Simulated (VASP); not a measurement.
# Y (P6_3/mmc) in VASP: further runs, part 3 of 3

VASP 6.6.1.

**6. Single point, PBEsol**

This run uses another cell than the first one, of 27.37 Å³/atom.

Input file INCAR:

```
SYSTEM = Y
ALGO = Normal
EDIFF = 1E-7
ENCUT = 520
GGA = PS
ISIF = 2
ISMEAR = -1
LASPH = .TRUE.
LCHARG = .FALSE.
LREAL = .FALSE.
LWAVE = .FALSE.
NBANDS = 18
NELM = 80
PREC = Accurate
SIGMA = 0.1
```

Input file KPOINTS:

```
k-points
0
G
  16 16 8
  0 0 0
```

Input file POSCAR:

```
Y
1.0
    3.4271393340      0.0000000000      0.0000000000
   -1.7135696670      2.9679897256      0.0000000000
    0.0000000000      0.0000000000      5.3811973982
Y
2
Direct
    0.3333333333      0.6666666667      0.2500000000
    0.6666666667      0.3333333333      0.7500000000
```

Potentials or basis: VASP PAW PBE potentials, release 64 (Y_sv).

Started as:

```
$ cat potpaw_PBE.64/Y_sv/POTCAR > POTCAR
$ mpirun -np 1 vasp_std > vasp.out
```

OUTCAR:

```text
SYSTEM = Y
   EDIFF = 1E-7
   ENCUT = 520
   GGA = PS
   ISIF = 2
   ISMEAR = -1
   LASPH = .TRUE.
   LREAL = .FALSE.
   NELM = 80
   PREC = Accurate

 ion  position               nearest neighbor table
   1  0.333  0.667  0.250-   2 3.34   2 3.34   2 3.34   2 3.34   2 3.34   2 3.34
   2  0.667  0.333  0.750-   1 3.34   1 3.34   1 3.34   1 3.34   1 3.34   1 3.34

  LATTYP: Found a hexagonal cell.
 ALAT       =     3.4271393340
 C/A-ratio  =     1.5701717595

  Lattice vectors:

 A1 = (   3.4271393340,   0.0000000000,   0.0000000000)
 A2 = (  -1.7135696670,   2.9679897256,   0.0000000000)
 A3 = (   0.0000000000,   0.0000000000,   5.3811973982)

Analysis of symmetry for initial positions (statically):
=====================================================================
 Subroutine PRICEL returns:
 Original cell was already a primitive cell.

 Routine SETGRP: Setting up the symmetry group for a
 hexagonal supercell.

 Subroutine GETGRP returns: Found 24 space group operations
 (whereof 12 operations were pure point group operations)
 out of a pool of 24 trial point group operations.

The static configuration has the point symmetry D_3d.
 The point group associated with its full space group is D_6h.

Analysis of symmetry for dynamics (positions and initial velocities):
=====================================================================
 Subroutine PRICEL returns:
 Original cell was already a primitive cell.

 Routine SETGRP: Setting up the symmetry group for a
 hexagonal supercell.

 Subroutine GETGRP returns: Found 24 space group operations
 (whereof 12 operations were pure point group operations)
 out of a pool of 24 trial point group operations.

The dynamic configuration has the point symmetry D_3d.
 The point group associated with its full space group is D_6h.

 Subroutine INISYM returns: Found 24 space group operations
 (whereof 12 operations are pure point group operations),
 and found     1 'primitive' translations

----------------------------------------------------------------------------------------

                                     Primitive cell

  volume of cell :      54.7360

  direct lattice vectors                    reciprocal lattice vectors
     3.427139334  0.000000000  0.000000000     0.291788545  0.168464195  0.000000000
    -1.713569667  2.967989726  0.000000000     0.000000000  0.336928390  0.000000000
     0.000000000  0.000000000  5.381197398     0.000000000  0.000000000  0.185832246

  length of vectors
     3.427139334  3.427139334  5.381197398     0.336928390  0.336928390  0.185832246

  position of ions in fractional coordinates (direct lattice)
     0.333333333  0.666666667  0.250000000
     0.666666667  0.333333333  0.750000000

  ion indices of the primitive-cell ions
   primitive index   ion index
                 1           1
                 2           2

----------------------------------------------------------------------------------------

 KPOINTS: k-points

Automatic generation of k-mesh.
 Grid dimensions read from file:
 generate k-points for:   16   16    8

 Generating k-lattice:

  Cartesian coordinates                     Fractional coordinates (reciprocal lattice)
     0.018236784  0.010529012  0.000000000     0.062500000  0.000000000  0.000000000
     0.000000000  0.021058024  0.000000000     0.000000000  0.062500000  0.000000000
     0.000000000  0.000000000  0.023229031     0.000000000  0.000000000  0.125000000

  Length of vectors
     0.021058024  0.021058024  0.023229031

  Shift w.r.t. Gamma in fractional coordinates (k-lattice)
     0.000000000  0.000000000  0.000000000

 Subroutine IBZKPT returns following result:
 ===========================================

 Found    150 irreducible k-points:

 Following reciprocal coordinates:
            Coordinates               Weight
  0.000000  0.000000  0.000000      1.000000
  0.062500  0.000000  0.000000      6.000000
  0.125000  0.000000  0.000000      6.000000
  0.187500  0.000000  0.000000      6.000000
  0.250000  0.000000  0.000000      6.000000
  0.312500  0.000000  0.000000      6.000000
[... 16 lines left out ...]
  0.187500  0.187500  0.000000      6.000000
  0.250000  0.187500  0.000000     12.000000
 [... further k-points ...]
   k-points           NKPTS =    150   k-points in BZ     NKDIM =    150   number of bands    NBANDS=     18
   number of dos      NEDOS =    301   number of ions     NIONS =      2
   total plane-waves  NPLWV =  31360
   dimension x,y,z NGX =    28 NGY =   28 NGZ =   40
   dimension x,y,z NGXF=    56 NGYF=   56 NGZF=   80
   ions per type =               2
   NGX,Y,Z   is equivalent  to a cutoff of  13.58, 13.58, 12.36 a.u.
   NGXF,Y,Z  is equivalent  to a cutoff of  27.16, 27.16, 24.72 a.u.
 SYSTEM =  Y
   PREC   = accura    normal or accurate (medium, high low for compatibility)
   ISTART =      0    job   : 0-new  1-cont  2-samecut
   ICHARG =      2    charge: 1-file 2-atom 10-const
   ISPIN  =      1    spin polarized calculation?
   LNONCOLLINEAR =      F non collinear calculations
   LSORBIT =      F    spin-orbit coupling
   LASPH  =      T    aspherical Exc in radial PAW
   ENCUT  =  520.0 eV  38.22 Ry    6.18 a.u.   6.37  6.37 10.01*2*pi/ulx,y,z
   NELM   =     80;   NELMIN=  2; NELMDL= -5     # of ELM steps
   EDIFF  = 0.1E-06   stopping-criterion for ELM
   LREAL  =      F    real-space projection
   EDIFFG = 0.1E-05   stopping-criterion for IOM
   NSW    =      0    number of steps for IOM
   IBRION =     -1    ionic relax: 0-MD 1-quasi-New 2-CG
   NFREE  =      0    steps in history (QN), initial steepest desc. (CG)
   ISIF   =      2    stress and relaxation
   ISYM   =      2    0-nonsym 1-usesym 2-fastsym
   POTIM  = 0.5000    time-step for ionic-motion
   TEBEG  =    0.0;   TEEND  =   0.0 temperature during run
   PSTRESS=    0.0 pullay stress
   NELECT =      22.0000    total number of electrons
   NUPDOWN=      -1.0000    fix difference up-down
   EMIN   =  10.00;   EMAX   =-10.00  energy-range for DOS
   EFERMI =   0.00;   METHOD = LEGACY
   ISMEAR =    -1;   SIGMA  =   0.10  broadening in eV -4-tet -1-fermi 0-gaus
   EFERMI_NEDOS =   21; number of points for ismear=-14 and -15
   IALGO  =     38    algorithm
   IMIX   =      4    mixing-type and parameters
     AMIX     =   0.40;   BMIX     =  1.00
     AMIX_MAG =   1.60;   BMIX_MAG =  1.00
  volume/ion in A,a.u.               =      27.37       184.69
  Fermi-wavevector in a.u.,A,eV,Ry     =   1.208161  2.283093 19.859774  1.459652
  Thomas-Fermi vector in A             =   2.343777
   LORBIT       =      0    0 simple, 1 ext, 2 COOP (PROOUT), +10 PAW based schemes
   GGA     = PS    functional components
   LHFCALC =     F    Hartree Fock is set to
   AEXX    =    0.0000 exact exchange contribution
   IVDW    =     0    specifies the selected vdW correction
   LEPSILON=     F    determine dielectric tensor
   LRPA    =     F    only Hartree local field effects (RPA)
 non-spin polarized calculation
  energy-cutoff  :      520.00
  volume of cell :       54.74
 maximum number of plane-waves:      1494
 NGX is ok and might be reduce to    28

 number of electron      22.0000000 magnetization

 Free energy of the ion-electron system (eV)
  ---------------------------------------------------
  ext. energy  EPLUGINS =         0.00000000
  ---------------------------------------------------
  free energy    TOTEN  =       -13.54757650 eV

  energy without entropy =      -13.44239171  energy(sigma->0) =      -13.49498411

 E-fermi :   3.8253     XC(G=0): -10.2728

 val. band max:        3.8205169959   @ k =   0.3750   0.1250   0.1250
 cond. band min:       3.8351833684   @ k =   0.2500   0.1875   0.2500
 fundamental gap:      0.0146663726
 Fermi energy:         3.8252984330

 k-point     1 :       0.0000    0.0000    0.0000
  band No.  band energies     occupation
      1     -38.3716      2.00000
      2     -38.2121      2.00000
      3     -18.9483      2.00000
      4     -18.0771      2.00000
      5     -18.0771      2.00000
      6     -17.9222      2.00000
[... 10 lines left out ...]
     17       6.9985      0.00000
     18       6.9985      0.00000
[... 463 lines left out ...]
 k-point    24 :       0.2500    0.1875    0.0000
  band No.  band energies     occupation
      1     -38.2596      2.00000
      2     -38.1861      2.00000
      3     -18.5937      2.00000
      4     -18.5772      2.00000
      5     -18.5189      2.00000
      6     -18.2826      2.00000
[... 10 lines left out ...]
     17       8.9254      0.00000
     18       9.8828      0.00000

 [... further k-points ...]

------------------------ aborting loop because EDIFF is reached ----------------------------------------

  FORCE on cell =-STRESS in cart. coord.  units (eV):
  Direction    XX          YY          ZZ          XY          YZ          ZX
  --------------------------------------------------------------------------------------
  -------------------------------------------------------------------------------------
  Total        2.3054787      2.3054787      2.3341224      0.0000000     -0.0000000      0.0000000
  in kB       67.4836590     67.4836590     68.3220875      0.0000000     -0.0000000      0.0000000
  external PRESSURE =      67.7631352 kB  Pullay stress =       0.0000000 kB

 VOLUME and BASIS-vectors are now :
 -----------------------------------------------------------------------------
  energy-cutoff  :      520.00
  volume of cell :       54.74
      direct lattice vectors                 reciprocal lattice vectors
     3.427139334  0.000000000  0.000000000     0.291788545  0.168464195  0.000000000
    -1.713569667  2.967989726  0.000000000     0.000000000  0.336928390  0.000000000
     0.000000000  0.000000000  5.381197398     0.000000000  0.000000000  0.185832246

 POSITION                                       TOTAL-FORCE (eV/Angst)
 -----------------------------------------------------------------------------------
     -0.00000      1.97866      1.34530        -0.000000      0.000000      0.000000
      1.71357      0.98933      4.03590         0.000000     -0.000000      0.000000
 -----------------------------------------------------------------------------------
    total drift:                               -0.000000      0.000000     -0.000000

  FREE ENERGIE OF THE ION-ELECTRON SYSTEM (eV)
  ---------------------------------------------------
  free  energy   TOTEN  =       -13.5475765016 eV

  energy  without entropy=      -13.4423917091  energy(sigma->0) =      -13.49498411
```

stdout:

```text
POSCAR found type information on POSCAR Y
 POSCAR found :  1 types and       2 ions
 scaLAPACK will be used
 -----------------------------------------------------------------------------
|                                                                             |
|                                                                             |
|     You enforced a specific xc type in the INCAR file but a different       |
|     I HOPE YOU KNOW WHAT YOU ARE DOING!                                     |
|                                                                             |
 -----------------------------------------------------------------------------

 LDA part: xc-table for (Slater+PW92), standard interpolation
 POSCAR, INCAR and KPOINTS ok, starting setup
 FFT: planning ... GRIDC
 FFT: planning ... GRID_SOFT
 FFT: planning ... GRID
 WAVECAR not read
 entering main loop
```

It took 54 s on 1 thread of Intel Xeon 6975P-C (Granite Rapids), shared host; peak memory 0.29 GiB.

What came out:

* Free energy: -13.5476 eV
* Pressure: 6.8 GPa
* Band gap on the k mesh: zero (bands 11 and 12 overlap by 1.99 eV)

Stress tensor (GPa, compression positive):
```
6.75 0.00 0.00
0.00 6.75 0.00
0.00 0.00 6.83
```

Caveat: the cell stands under pressure; the PAW data sets were made with another functional, which shifts forces and pressure a little.

**7. Summary**

| task | cell | cutoff (eV) | gap on the mesh (eV) | pressure (GPa) |
| --- | --- | --- | --- | --- |
| relaxation of cell and atoms | relaxed to 10 GPa from a = 3.592, b = 3.592, c = 5.614 Å, angles 90.0, 90.0, 120.0°, 2 atoms | 600 | none | 10.0 |
| relaxation of cell and atoms | relaxed to 15 GPa from a = 3.592, b = 3.592, c = 5.614 Å, angles 90.0, 90.0, 120.0°, 2 atoms | 600 | none | 15.0 |
| single point | a = 3.287, b = 3.287, c = 5.222 Å, angles 90.0, 90.0, 120.0°, 2 atoms | 520 | none | 14.7 |
| single point | a = 3.370, b = 3.370, c = 5.314 Å, angles 90.0, 90.0, 120.0°, 2 atoms | 520 | none | 9.7 |
| single point | a = 3.427, b = 3.427, c = 5.381 Å, angles 90.0, 90.0, 120.0°, 2 atoms | 520 | none | 6.8 |

Alike in all rows: level PBEsol; potentials or basis VASP PAW PBE potentials, release 64 (Y_sv); no spin polarisation; k mesh 16 × 16 × 8; smearing fermi-dirac 0.1 eV.

Caveats: the PAW data sets were made with another functional, which shifts forces and pressure a little; the cell stands under pressure (at least some runs); the cell is relaxed towards a set pressure, so the run minimises the enthalpy, not the energy (at least some runs); the volume moved by over 15 % at a fixed basis, so the end points are rough (at least some runs).

Total energies depend on the potentials used, so only differences within one code and one set of settings carry meaning.

The gap in the log of VASP goes by the Fermi energy; the results here count the filled bands.